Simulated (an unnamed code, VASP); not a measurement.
## Y2Si2F in VASP and in the unnamed code

Contents of INCAR:

```
SYSTEM = Y2Si2F
PREC = Accurate ; ENCUT = 600
EDIFF = 1E-7 ; ISMEAR = 0
SIGMA = 0.1 ; LREAL = .FALSE.
LASPH = .TRUE. ; NELM = 80
ALGO = Normal ; ISIF = 3
LWAVE = .FALSE. ; LCHARG = .FALSE.
GGA = PE ; IBRION = 2
NSW = 90 ; EDIFFG = -0.04
```

KPOINTS

```
regular mesh
0
G
  4 4 4
  0 0 0
```

The input POSCAR:

```
Y2Si2F
1.0
    4.1656215300      0.0000000000      0.0000000000
    0.0000000000      4.1656215300      0.0000000000
    0.0000000000      0.0000000000      5.6505429600
Y Si F
2 2 1
Direct
    0.5000000000      0.5000000000      0.2399999900
    0.5000000000      0.5000000000      0.7600000100
    0.0000000000      0.5000000000      0.5000000000
    0.5000000000      0.0000000000      0.5000000000
    0.0000000000      0.0000000000      0.0000000000
```

Input for the unnamed code:

```yaml
crystal:
  lattice:
    - [4.16562153, 0.0, 0.0]
    - [0.0, 4.16562153, 0.0]
    - [0.0, 0.0, 5.65054296]
  atoms:
    - { symbol: "Y", position: [0.5, 0.5, 0.23999999] }
    - { symbol: "Y", position: [0.5, 0.5, 0.76000001] }
    - { symbol: Si, position: [0.0, 0.5, 0.5] }
    - { symbol: Si, position: [0.5, 0.0, 0.5] }
    - { symbol: F, position: [0.0, 0.0, 0.0] }
basis:
  ecutwfc: 420
kpoints:
  mp_grid: { grid: [4, 4, 4] }
hamiltonian:
  xc: pbe
scf:
  occupations: { method: gaussian, width: 0.1 }
  lower_state_search: "off"
output:
  forces: true
  stress: true
  eigenvalues: true
relax:
  adjacent_minimum: "off"
  f_tol: 0.04
  max_steps: 70
  cell: { stress_tol: 0.4 }
```

Change from the starting cell: species swapped into the CeMg2Si2 type (P4/mmm, No. 123).

Alike in both runs: task relaxation of cell and atoms; functional PBE; k mesh 4 × 4 × 4; occupations gaussian, width 0.1 eV; no spin polarisation.

|  | VASP | unnamed code |
| --- | --- | --- |
| version | VASP 6.6.1 | unnamed code |
| potentials or method | VASP PAW PBE potentials, release 64 (Y_sv, Si, F) | scalar-relativistic, plane waves, PAW |
| plane-wave cutoff (eV) | 600 | 420 |
| valence electrons in the cell | 37 | 37 |

|  | VASP | unnamed code | unnamed code less VASP |
| --- | --- | --- | --- |
| gap on the k mesh at the Fermi level, each at its own relaxed structure (eV) | none | none | - |
| relaxed volume (Å³/atom) | 20.50 | 20.92 | +0.424 |
| relaxed length of the cell vector where the two differ most in proportion (Å) | 7.632 | 7.758 | +0.1258 |

A gap of «none» marks a metal or a gap that the smearing closes.

The k mesh is coarse, so the values compare programs but aren't converged.

Cost of the runs:

|  | VASP | unnamed code |
| --- | --- | --- |
| wall time | not given | 20 s |
| run on | 1 core | 1 thread |
| processor | AMD EPYC 7R13 (Zen 3) | AMD EPYC 9R45 (Zen 5) |
| launch command | `mpirun -np 1 vasp_std > vasp.out` | `dft run input.yaml --threads 1 --pin off --max-ram 2560MiB --backend cpu --events-out ev --progress --plain --runs-dir out` |

Each run was timed once on a host shared with other jobs, which can slow it. The unnamed code's time covers its whole relaxation, of 15 steps. The unnamed code was a development build.
